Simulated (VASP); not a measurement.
A run of VASP 6.6.1 is set up as follows.

File INCAR:

```
ALGO = Normal
DIPOL = 0.5 0.5 0.496
EDIFF = 1E-6
ENCUT = 420
GGA = PE
GGA_COMPAT = False
IDIPOL = 3
ISIF = 2
ISMEAR = 0
IVDW = 12
LASPH = True
LCHARG = False
LDIPOL = True
LREAL = False
LWAVE = False
NBANDS = 18
NELM = 120
NELMDL = -8
PREC = Accurate
SIGMA = 0.1
```

File KPOINTS:

```
k-points
0
Gamma
  6 6 1
```

Contents of POSCAR:

```
BSbH2
1.0
    3.7315640658      0.0000000000      0.0000000000
   -1.8657820329      3.2316292768      0.0000000000
    0.0000000000      0.0000000000     32.0000000000
B Sb H
1 1 2
Direct
    0.3333333333      0.6666666667      0.5095889942
    0.6666666667      0.3333333333      0.4897353993
    0.3333333333      0.6666666667      0.5473181306
    0.6666666667      0.3333333333      0.4361699760
```

Potentials or basis: VASP PAW PBE potentials, release 64 (B, Sb_d_GW, H).

Launch:

```bash
$ cat potpaw_PBE.64/B/POTCAR potpaw_PBE.64/Sb_d_GW/POTCAR potpaw_PBE.64/H/POTCAR > POTCAR
$ mpirun -np 1 vasp_std > vasp.out
```

(1) Estimate the dispersion energy per atom.

(2) Predict the largest force.

(3) What does it give for the band gap on the k mesh?

Answers

(1) -0.097 eV.

(2) 0.033 eV/Å.

(3) 2.68 eV.

Caveat: spin-orbit coupling is left out, which moves the levels of the heavy elements.

Cost: the PBE+D3(BJ) single point behind this (4 atoms in its input) needed 97 s of wall time on one MPI rank of Intel Xeon Platinum 8259CL (Skylake/Cascade Lake). The host was shared, so the time is rough.
